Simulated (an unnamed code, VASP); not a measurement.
**Two plane-wave programs on TiSi2**

Contents of INCAR:

```
ALGO     = Normal         # electronic algorithm
EDIFF    = 1E-6           # SCF threshold, eV
ENCUT    = 520            # plane-wave cutoff, eV
GGA      = PS             # functional
ISIF     = 2              # what is computed and relaxed
ISMEAR   = 0              # smearing method
LASPH    = True           # aspherical terms in the spheres
LCHARG   = False          # write CHGCAR
LREAL    = False          # projectors in reciprocal space
LWAVE    = False          # write WAVECAR
NBANDS   = 29             # bands
NELM     = 100            # most SCF steps
PREC     = Accurate       # precision mode
SIGMA    = 0.15           # smearing width, eV
```

File KPOINTS:

```
k-points
0
Gamma
  14 14 14
```

POSCAR

```
TiSi2
1.0
    1.7585248000     -6.9744595210      0.0000000000
    1.7585248000      6.9744595210      0.0000000000
    0.0000000000      0.0000000000      3.5556151813
Ti Si
2 4
Direct
    0.8975172580      0.1024827420      0.7500000000
    0.1024827420      0.8975172580      0.2500000000
    0.5599863193      0.4400136807      0.7500000000
    0.4400136807      0.5599863193      0.2500000000
    0.2497198030      0.7502801970      0.7500000000
    0.7502801970      0.2497198030      0.2500000000
```

Input for the unnamed code:

```yaml
crystal:
  lattice:
    - [1.7585248, -6.974459521, 0.0]
    - [1.7585248, 6.974459521, 0.0]
    - [0.0, 0.0, 3.5556151813]
  atoms:
    - { symbol: Ti, position: [0.897517258, 0.102482742, 0.75] }
    - { symbol: Ti, position: [0.102482742, 0.897517258, 0.25] }
    - { symbol: Si, position: [0.5599863193, 0.4400136807, 0.75] }
    - { symbol: Si, position: [0.4400136807, 0.5599863193, 0.25] }
    - { symbol: Si, position: [0.249719803, 0.750280197, 0.75] }
    - { symbol: Si, position: [0.750280197, 0.249719803, 0.25] }
basis:
  ecutwfc: 420
kpoints:
  mp_grid: { grid: [14, 14, 14] }
hamiltonian:
  xc: pbesol
scf:
  occupations: { method: gaussian, width: 0.15 }
output:
  forces: true
  stress: true
  eigenvalues: true
  write_density: true
  write_potential: true
  elf: true
  volumetric_format: npy
```

Change from the starting cell: strain +0.0450 x Voigt [0, 1, 0, 0, 0, 0], atoms carried along.

Alike in both runs: task single point; functional PBEsol; k mesh 14 × 14 × 14; occupations gaussian, width 0.15 eV; no spin polarisation.

```csv
,VASP,unnamed code
version,VASP 6.6.1,unnamed code
potentials or method,"VASP PAW PBE potentials, release 64 (Ti_sv, Si)","scalar-relativistic, plane waves, PAW"
plane-wave cutoff (eV),520,420
valence electrons in the cell,40,40
```

VASP gave:

| Quantity | Value |
| --- | --- |
| gap on the k mesh at the Fermi level (eV) | none |
| pressure (GPa) | -4.8 |
| traceless stress, the component that is largest in VASP (GPa) | -5.05 |
| rms of the force components (eV/Å) | 0.177 |

Question: Estimate the unnamed code's values.

Answer: gap on the k mesh at the Fermi level (eV): none; pressure (GPa): -4.9; traceless stress, the component that is largest in VASP (GPa): -5.01; rms of the force components (eV/Å): 0.176.

VASP's potentials were made for PBE, not for PBEsol. Atom by atom the forces differ by 0.001 eV/Å (rms over components). A gap of «none» marks a metal or a gap that the smearing closes. The functional is the same, so the differences come from potentials, cutoffs and numerics.

How long it took:

|  | unnamed code | VASP |
| --- | --- | --- |
| wall time | 46 s | not given |
| run on | 1 thread | 1 core |
| processor | Intel Xeon Platinum 8488C (Sapphire Rapids) | Intel Xeon Platinum 8375C (Ice Lake) |
| launch command | `dft run input.yaml --threads 1 --pin off --max-ram 2560MiB --backend cpu --events-out ev --progress --plain --runs-dir out` | `mpirun -np 1 vasp_std > vasp.out` |

Each run was timed once on a host shared with other jobs, which can slow it. A run may also have computed things that aren't shown. The unnamed code was a development build.
